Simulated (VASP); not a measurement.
P, a slab with vacuum:

```
P
1.0
     3.24402    0.00000    0.00000
     0.00000   34.39926    0.00000
     0.00000    0.00000    4.52541
P
4
Direct
  0.00000 0.96946 0.58704
  0.00000 0.03054 0.41296
  0.50000 0.03054 0.08704
  0.50000 0.96946 0.91296
```

This cell differs from its parent crystal: strain -1.4%.

Base run:

```yaml
Program: VASP 6.6.1
Functional: PBE
Potentials_or_basis: VASP PAW PBE potentials, release 64 (P)
Cutoff: 500 eV
k_mesh: 8 × 2 × 6
Occupations: fermi-dirac, width 0.02 eV
Spin: no spin polarisation
```

Its results: band gap on the k mesh 0.75 eV; largest force 0.217 eV/Å.

Task: The run is repeated on the same cell with these changes: functional from PBE to r2SCAN; cutoff from 500 eV to 550 eV; occupations from fermi-dirac, width 0.02 eV to gaussian, width 0.01 eV. What comes out?

Result: Band gap on the k mesh 0.93 eV; largest force 0.124 eV/Å.

Caveats: there is no dipole correction, which matters where the two faces differ; the PAW data sets were made with another functional, which shifts forces and pressure a little (at least some runs).

A k mesh can miss the band edges.

Wall times with 4 atoms in the input: PBE single point, 4.3 min; r2SCAN single point, 24 min. They ran on one MPI rank of Intel Xeon 6975P-C (Granite Rapids). Launch command: `mpirun -np 1 vasp_std > vasp.out`. Each time covers all that its run computed. The hosts were shared, so the times are rough.
